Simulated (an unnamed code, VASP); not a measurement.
**Sn3Bi2O3 in VASP and in the unnamed code**

```xyz
8
Lattice="6.0881 0.0000 0.0000 -3.0441 5.2725 0.0000 0.0000 0.0000 10.0080" Properties=species:S:1:pos:R:3 pbc="T T T"
Sn    3.0441    0.0000    0.0000
Sn   -1.5220    2.6362    0.0000
Sn    1.5220    2.6362    0.0000
Bi    0.0000    3.5150    3.9615
Bi    3.0441    1.7575    6.0465
O     3.0441    0.0000    5.0040
O    -1.5220    2.6362    5.0040
O     1.5220    2.6362    5.0040
```

Alike in both runs: functional PBE; k mesh 3 × 3 × 2; occupations gaussian, width 0.15 eV; no spin polarisation.

The unnamed code relaxed the structure, and its values are those at the end. VASP's run is a single point on that final structure, the one shown.

|  | VASP | unnamed code |
| --- | --- | --- |
| version | VASP 6.6.1 | unnamed code |
| potentials or method | VASP PAW PBE potentials, release 64 (Sn_d, Bi_d, O) | scalar-relativistic, plane waves, PAW |
| plane-wave cutoff (eV) | 520 | 420 |
| valence electrons in the cell | 90 | 90 |

```tsv
	VASP	unnamed code	unnamed code less VASP
gap on the k mesh at the Fermi level (eV)	none	none	-
pressure (GPa)	0.4	0.4	-0.03
rms of the force components (eV/Å)	0.027	0.004	-0.0230
```

A gap of «none» marks a metal or a gap that the smearing closes.

The k mesh is coarse, so the values compare programs but aren't converged. Spin-orbit coupling is off throughout.

Time and hardware:

- unnamed code: 83 s of wall time on 1 thread of an Arm Neoverse V2, started by `dft run input.yaml --threads 1 --pin off --max-ram 2560MiB --backend cpu --events-out ev --progress --plain --runs-dir out`.

Each run was timed once on a shared host, so it is rough. The unnamed code's time covers its whole relaxation, of 17 steps. The unnamed code was a development build. These times show the scale of the cost.
